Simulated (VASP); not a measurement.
# Tm2N (P-3m1) in VASP: relaxation of cell and atoms with PBE

Aim: the relaxation of cell and atoms of Tm2N with PBE.

Program: VASP 6.6.1. These are calculated values, not measurements. Logs are shortened: lines on timing, memory, paths and dates and some standing lists are left out, and cuts for length are marked.

## (1) The cell of the first run

The structure is trigonal, space group P-3m1 (No. 164). Conventional cell: a = 3.427 Å, b = 3.427 Å, c = 5.798 Å, α = 90.00°, β = 90.00°, γ = 120.00°. Tm (site symmetry 3m) has 3 N at 2.37 Å within 3.1 Å. Within 3.1 Å of N (site symmetry -3m) lie 6 Tm at 2.37 Å.

The cell was generated, and may not be a known phase.

## (2) Relaxation of cell and atoms, PBE

Input file INCAR:

```
  PREC = Accurate
  ENCUT = 600
  EDIFF = 1E-7
  ISMEAR = 0
  SIGMA = 0.1
  LREAL = F
  LASPH = T
  NELM = 200
  ALGO = Normal
  ISIF = 3
  LWAVE = F
  LCHARG = F
  GGA = PE
  IBRION = 2
  NSW = 100
  EDIFFG = -0.01
  GGA_COMPAT = F
  NELMIN = 4
  LMAXMIX = 6
```

Input file KPOINTS:

```
Automatic mesh
0
Gamma
  18 18 8
```

Input file POSCAR:

```
Tm2N
1.0
    3.4268617704      0.0000000000      0.0000000000
   -1.7134308852      2.9677493484      0.0000000000
    0.0000000000      0.0000000000      5.7977900466
Tm N
2 1
Direct
    0.3333333333      0.6666666667      0.2261386993
    0.6666666667      0.3333333333      0.7738613007
    0.0000000000      0.0000000000      0.0000000000
```

Potentials or basis: VASP PAW PBE potentials, release 64 (Tm_3, N), 4f in core.

The run is started by

```bash
$ cat potpaw_PBE.64/Tm_3/POTCAR potpaw_PBE.64/N/POTCAR > POTCAR
$ mpirun -np 1 vasp_std > vasp.out
```

OUTCAR:

```text
PREC = Accurate
   ENCUT = 600
   EDIFF = 1E-7
   ISMEAR = 0
   LREAL = F
   LASPH = T
   NELM = 200
   ISIF = 3
   GGA = PE
   IBRION = 2
   NSW = 100
   EDIFFG = -0.01
   NELMIN = 4

 ion  position               nearest neighbor table
   1  0.333  0.667  0.226-   3 2.37   3 2.37   3 2.37   2 3.28   2 3.28   2 3.28   2 3.74   2 3.74
                             2 3.74
   2  0.667  0.333  0.774-   3 2.37   3 2.37   3 2.37   1 3.28   1 3.28   1 3.28   1 3.74   1 3.74
                             1 3.74
   3  0.000  0.000  0.000-   1 2.37   2 2.37   1 2.37   2 2.37   2 2.37   1 2.37

  LATTYP: Found a hexagonal cell.
 ALAT       =     3.4268617704
 C/A-ratio  =     1.6918657463

  Lattice vectors:

 A1 = (   3.4268617704,   0.0000000000,   0.0000000000)
 A2 = (  -1.7134308852,   2.9677493484,   0.0000000000)
 A3 = (   0.0000000000,   0.0000000000,   5.7977900466)

Analysis of symmetry for initial positions (statically):
=====================================================================
 Subroutine PRICEL returns:
 Original cell was already a primitive cell.

 Routine SETGRP: Setting up the symmetry group for a
 hexagonal supercell.

 Subroutine GETGRP returns: Found 12 space group operations
 (whereof 12 operations were pure point group operations)
 out of a pool of 24 trial point group operations.

The static configuration has the point symmetry D_3d.

Analysis of symmetry for dynamics (positions and initial velocities):
=====================================================================
 Subroutine PRICEL returns:
 Original cell was already a primitive cell.

 Routine SETGRP: Setting up the symmetry group for a
 hexagonal supercell.

 Subroutine GETGRP returns: Found 12 space group operations
 (whereof 12 operations were pure point group operations)
 out of a pool of 24 trial point group operations.

The dynamic configuration has the point symmetry D_3d.

 Subroutine INISYM returns: Found 12 space group operations
 (whereof 12 operations are pure point group operations),
 and found     1 'primitive' translations

----------------------------------------------------------------------------------------

                                     Primitive cell

  volume of cell :      58.9639

  direct lattice vectors                    reciprocal lattice vectors
     3.426861770  0.000000000  0.000000000     0.291812179  0.168477840  0.000000000
    -1.713430885  2.967749348  0.000000000     0.000000000  0.336955680  0.000000000
     0.000000000  0.000000000  5.797790047     0.000000000  0.000000000  0.172479512

  length of vectors
     3.426861770  3.426861770  5.797790047     0.336955680  0.336955680  0.172479512

  position of ions in fractional coordinates (direct lattice)
     0.333333333  0.666666667  0.226138699
     0.666666667  0.333333333  0.773861301
     0.000000000  0.000000000  0.000000000

  ion indices of the primitive-cell ions
   primitive index   ion index
                 1           1
                 2           2
                 3           3

----------------------------------------------------------------------------------------

 KPOINTS: Automatic mesh

Automatic generation of k-mesh.
 Grid dimensions read from file:
 generate k-points for:   18   18    8

 Generating k-lattice:

  Cartesian coordinates                     Fractional coordinates (reciprocal lattice)
     0.016211788  0.009359880  0.000000000     0.055555556  0.000000000  0.000000000
     0.000000000  0.018719760  0.000000000     0.000000000  0.055555556  0.000000000
     0.000000000  0.000000000  0.021559939     0.000000000  0.000000000  0.125000000

  Length of vectors
     0.018719760  0.018719760  0.021559939

  Shift w.r.t. Gamma in fractional coordinates (k-lattice)
     0.000000000  0.000000000  0.000000000

 Subroutine IBZKPT returns following result:
 ===========================================

 Found    266 irreducible k-points:

 Following reciprocal coordinates:
            Coordinates               Weight
  0.000000  0.000000  0.000000      1.000000
  0.055556  0.000000  0.000000      6.000000
  0.111111  0.000000  0.000000      6.000000
  0.166667  0.000000  0.000000      6.000000
  0.222222  0.000000  0.000000      6.000000
  0.277778  0.000000  0.000000      6.000000
[... 16 lines left out ...]
  0.333333  0.111111  0.000000     12.000000
  0.388889  0.111111  0.000000     12.000000
 [... further k-points ...]
   k-points           NKPTS =    266   k-points in BZ     NKDIM =    266   number of bands    NBANDS=     15
   number of dos      NEDOS =    301   number of ions     NIONS =      3
   total plane-waves  NPLWV =  37632
   dimension x,y,z NGX =    28 NGY =   28 NGZ =   48
   dimension x,y,z NGXF=    56 NGYF=   56 NGZF=   96
   ions per type =               2   1
   NGX,Y,Z   is equivalent  to a cutoff of  13.58, 13.58, 13.76 a.u.
   NGXF,Y,Z  is equivalent  to a cutoff of  27.17, 27.17, 27.53 a.u.
 SYSTEM =  unknown system
   PREC   = accura    normal or accurate (medium, high low for compatibility)
   ISTART =      0    job   : 0-new  1-cont  2-samecut
   ICHARG =      2    charge: 1-file 2-atom 10-const
   ISPIN  =      1    spin polarized calculation?
   LNONCOLLINEAR =      F non collinear calculations
   LSORBIT =      F    spin-orbit coupling
   LASPH  =      T    aspherical Exc in radial PAW
   ENCUT  =  600.0 eV  44.10 Ry    6.64 a.u.   6.84  6.84 11.58*2*pi/ulx,y,z
   NELM   =    200;   NELMIN=  4; NELMDL= -5     # of ELM steps
   EDIFF  = 0.1E-06   stopping-criterion for ELM
   LREAL  =      F    real-space projection
   EDIFFG = -.1E-01   stopping-criterion for IOM
   NSW    =    100    number of steps for IOM
   IBRION =      2    ionic relax: 0-MD 1-quasi-New 2-CG
   NFREE  =      1    steps in history (QN), initial steepest desc. (CG)
   ISIF   =      3    stress and relaxation
   ISYM   =      2    0-nonsym 1-usesym 2-fastsym
   POTIM  = 0.5000    time-step for ionic-motion
   TEBEG  =    0.0;   TEEND  =   0.0 temperature during run
   PSTRESS=    0.0 pullay stress
   NELECT =      23.0000    total number of electrons
   NUPDOWN=      -1.0000    fix difference up-down
   EMIN   =  10.00;   EMAX   =-10.00  energy-range for DOS
   EFERMI =   0.00;   METHOD = LEGACY
   ISMEAR =     0;   SIGMA  =   0.10  broadening in eV -4-tet -1-fermi 0-gaus
   EFERMI_NEDOS =   21; number of points for ismear=-14 and -15
   IALGO  =     38    algorithm
   IMIX   =      4    mixing-type and parameters
     AMIX     =   0.40;   BMIX     =  1.00
     AMIX_MAG =   1.60;   BMIX_MAG =  1.00
  volume/ion in A,a.u.               =      19.65       132.64
  Fermi-wavevector in a.u.,A,eV,Ry     =   1.196158  2.260412 19.467145  1.430795
  Thomas-Fermi vector in A             =   2.332106
   LORBIT       =      0    0 simple, 1 ext, 2 COOP (PROOUT), +10 PAW based schemes
   GGA     = PE    functional components
   LHFCALC =     F    Hartree Fock is set to
   AEXX    =    0.0000 exact exchange contribution
   IVDW    =     0    specifies the selected vdW correction
   LEPSILON=     F    determine dielectric tensor
   LRPA    =     F    only Hartree local field effects (RPA)
 conjugate gradient relaxation of ions
 non-spin polarized calculation
 Gauss-broadening in eV      SIGMA  =   0.10
  energy-cutoff  :      600.00
  volume of cell :       58.96
 maximum number of plane-waves:      1986
   NGX = 13   NGY = 13   NGZ = 23

--------------------------------------- Ionic step        1  -------------------------------------------

 number of electron      23.0000001 magnetization

 Free energy of the ion-electron system (eV)
  ---------------------------------------------------
  ext. energy  EPLUGINS =         0.00000000
  ---------------------------------------------------
  free energy    TOTEN  =       -20.58049795 eV

  energy without entropy =      -20.56490428  energy(sigma->0) =      -20.57270111

------------------------ aborting loop because EDIFF is reached ----------------------------------------

  FORCE on cell =-STRESS in cart. coord.  units (eV):
  Direction    XX          YY          ZZ          XY          YZ          ZX
  --------------------------------------------------------------------------------------
  -------------------------------------------------------------------------------------
  Total        0.3480089      0.3480089      0.3826130      0.0000000      0.0000000      0.0000000
  in kB        9.4561571      9.4561571     10.3964250      0.0000000      0.0000000      0.0000000
  external PRESSURE =       9.7695797 kB  Pullay stress =       0.0000000 kB
[... 133 lines left out ...]
  energy  without entropy=      -20.5665559118  energy(sigma->0) =      -20.57438258

--------------------------------------- Ionic step        5  -------------------------------------------

 number of electron      23.0000001 magnetization

 Free energy of the ion-electron system (eV)
  ---------------------------------------------------
  ext. energy  EPLUGINS =         0.00000000
  ---------------------------------------------------
  free energy    TOTEN  =       -20.58222068 eV

  energy without entropy =      -20.56657726  energy(sigma->0) =      -20.57439897

 E-fermi :   3.8072     XC(G=0): -10.5591

 val. band max:        3.8019315985   @ k =  -0.1667  -0.4444   0.2500
 cond. band min:       3.8096226646   @ k =   0.1667   0.1667   0.2500
 fundamental gap:      0.0076910661
 Fermi energy:         3.8071551674

 k-point     1 :       0.0000    0.0000    0.0000
  band No.  band energies     occupation
      1     -21.6991      2.00000
      2     -21.0093      2.00000
      3     -21.0093      2.00000
      4     -20.9545      2.00000
      5     -20.9326      2.00000
      6     -20.9326      2.00000
      7     -10.3095      2.00000
      8      -1.3579      2.00000
      9       0.5322      2.00000
     10       0.5322      2.00000
     11       0.5785      2.00000
     12       5.7761      0.00000
     13       6.0882      0.00000
     14       6.3389      0.00000
     15       6.3389      0.00000
[... 397 lines left out ...]
 k-point    24 :       0.3889    0.1111    0.0000
  band No.  band energies     occupation
      1     -21.6560      2.00000
      2     -21.4970      2.00000
      3     -21.2627      2.00000
      4     -21.2208      2.00000
      5     -21.0635      2.00000
      6     -21.0434      2.00000
      7      -9.8671      2.00000
      8      -0.9994      2.00000
      9       0.3814      2.00000
     10       0.4090      2.00000
     11       2.8999      2.00000
     12       3.5767      1.99888
     13       4.1642      0.00000
     14       7.3159      0.00000
     15       7.8526      0.00000

 [... further k-points ...]

------------------------ aborting loop because EDIFF is reached ----------------------------------------

  FORCE on cell =-STRESS in cart. coord.  units (eV):
  Direction    XX          YY          ZZ          XY          YZ          ZX
  --------------------------------------------------------------------------------------
  -------------------------------------------------------------------------------------
  Total        0.0051070      0.0051070      0.0096503      0.0000000     -0.0000000      0.0000000
  in kB        0.1375454      0.1375454      0.2599068      0.0000000     -0.0000000      0.0000000
  external PRESSURE =       0.1783326 kB  Pullay stress =       0.0000000 kB
[... 18 lines left out ...]
  FREE ENERGIE OF THE ION-ELECTRON SYSTEM (eV)
  ---------------------------------------------------
  free  energy   TOTEN  =       -20.5822206797 eV

  energy  without entropy=      -20.5665772580  energy(sigma->0) =      -20.57439897

 reached required accuracy - stopping structural energy minimisation
```

Run time: 6.9 min. Hardware: 1 thread of Intel Xeon 6975P-C (Granite Rapids), shared host; peak memory 0.42 GiB.

Results:

- Free energy: -20.5822 eV
- Relaxed volume: 19.83 Å³/atom
- Relaxed cell: a = 3.437 Å, b = 3.437 Å, c = 5.815 Å, α = 90.00°, β = 90.00°, γ = 120.00°
- Space group after relaxing (to 0.1 Å): P-3m1 (No. 164)
- Energy gained by relaxing: 0.6 meV/atom
- Ionic steps: 5
- Pressure after relaxing: 0.0 GPa
- Largest force after relaxing: 0.004 eV/Å
- Band gap on the k mesh: zero (an odd number of electrons rules out a gap without spin polarisation)

Forces on the atoms (eV/Å):
```
Tm   0.000  0.000 -0.004
Tm   0.000  0.000  0.004
N    0.000  0.000  0.000
```

The path:
| step | energy change (eV) | largest force (eV/Å) | pressure (GPa) | volume (Å³) |
| --- | --- | --- | --- | --- |
| 1 | 0.0000 | 0.0760 | 0.98 | 58.96 |
| 2 | -0.0001 | 0.0953 | -0.90 | 59.99 |
| 3 | -0.0017 | 0.0124 | 0.01 | 59.48 |
| 4 | -0.0017 | 0.0106 | 0.03 | 59.47 |
| 5 | -0.0017 | 0.0040 | 0.02 | 59.49 |

Final structure:
```cif
data_structure
_symmetry_space_group_name_H-M 'P 1'
_symmetry_Int_Tables_number 1
_cell_length_a 3.4370
_cell_length_b 3.4370
_cell_length_c 5.8149
_cell_angle_alpha 90.000
_cell_angle_beta 90.000
_cell_angle_gamma 120.000
_cell_volume 59.49
loop_
_atom_site_label
_atom_site_type_symbol
_atom_site_fract_x
_atom_site_fract_y
_atom_site_fract_z
_atom_site_occupancy
Tm1 Tm 0.33333 0.66667 0.22637 1
Tm2 Tm 0.66667 0.33333 0.77363 1
N1 N 0.00000 0.00000 0.00000 1
```

Levels at points of the mesh, in eV from the Fermi level:
| k point | band 10 | band 11 | band 12 | band 13 | band 14 | band 15 |
| --- | --- | --- | --- | --- | --- | --- |
| (0.00, 0.00, 0.00) | -3.27 | -3.23 | 1.97 | 2.28 | 2.53 | 2.53 |
| (0.50, 0.00, 0.00) | -3.29 | -1.10 | -0.14 | 0.39 | 3.62 | 4.39 |
| (0.00, 0.00, 0.50) | -3.31 | -1.45 | -0.34 | 2.14 | 2.14 | 2.97 |
| (0.50, 0.00, 0.50) | -3.22 | -0.56 | 0.01 | 0.06 | 2.34 | 4.12 |

Caveat: spin-orbit coupling is left out, which moves the levels of the heavy elements; the 4f electrons are frozen in the core, so they carry no moment and show no levels; the run has no spin polarisation. Spin polarisation is off, so any magnetic state and its effect on volume and gap are missing.
